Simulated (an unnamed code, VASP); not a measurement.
Mn in VASP and in the unnamed code

INCAR

```
PREC = Accurate
ENCUT = 520
EDIFF = 1E-7
ISMEAR = -1
SIGMA = 0.05
LREAL = False
LASPH = True
NELM = 150
ALGO = Normal
ISIF = 2
LWAVE = False
LCHARG = True
ISPIN = 2
MAGMOM = 2.289 -2.289
LORBIT = 11
LMAXMIX = 4
GGA = B5
ALDAX = 1.0
AGGAX = 1.0
AGGAC = 1.0
ALDAC = 0.0
LELF = True
LVHAR = True
NBANDS = 24
```

Contents of KPOINTS:

```
Automatic mesh
0
Gamma
  13 13 13
```

File POSCAR:

```
Mn
1.0
    0.0000000000      2.5022748957      2.5022748957
    2.5022748957      0.0000000000      2.5022748957
    2.5022748957      2.5022748957      0.0000000000
Mn
2
Direct
    0.0000000000      0.0000000000      0.0000000000
    0.5000000000      0.5000000000      0.5000000000
```

Input for the unnamed code:

```yaml
crystal:
  lattice:
    - [0.0, 2.5022748957, 2.5022748957]
    - [2.5022748957, 0.0, 2.5022748957]
    - [2.5022748957, 2.5022748957, 0.0]
  atoms:
    - { symbol: Mn, position: [0.0, 0.0, 0.0], spin: 2.289 }
    - { symbol: Mn, position: [0.5, 0.5, 0.5], spin: -2.289 }
hamiltonian:
  xc: blyp
  pseudopotentials:
    kind: paw
    paw:
      Mn: "pseudopotentials/Mn.paw"
basis:
  ecutwfc: 420
  fft_grid_basis: typed
kpoints:
  mp_grid: { grid: [13, 13, 13], shift: [0, 0, 0] }
magnetization:
  spin_polarized: true
scf:
  occupations: { method: fermi_dirac, width: 0.05 }
  lower_state_search: "off"
output:
  stress: true
```

Alike in both runs: task single point; functional BLYP; k mesh 13 × 13 × 13; occupations fermi-dirac, width 0.05 eV; collinear spin.

|  | VASP | unnamed code |
| --- | --- | --- |
| version | VASP 6.6.1 | unnamed code |
| potentials or method | VASP PAW PBE potentials, release 64 (Mn_pv) | plane waves (420 eV) with PAW, scalar-relativistic |
| plane-wave cutoff (eV) | 520 | 420 |
| valence electrons in the cell | 26 | 30 |

The unnamed code gave:

```
pressure (GPa)                                                : -6.5
net moment per atom (μB)                                      : 0.00
size of the moment on the site where the two differ most (μB) : 2.72
```

Task: Which values does VASP return?

Result: Pressure (GPa): -6.4; net moment per atom (μB): 0.00; size of the moment on the site where the two differ most (μB): 2.80.

VASP's potentials were made for PBE, not for BLYP. Site moments also hang on the region over which each program counts them. VASP's potentials hold 26 valence electrons a cell and the unnamed code's 30, so a difference there can come from the potentials and not from the codes.
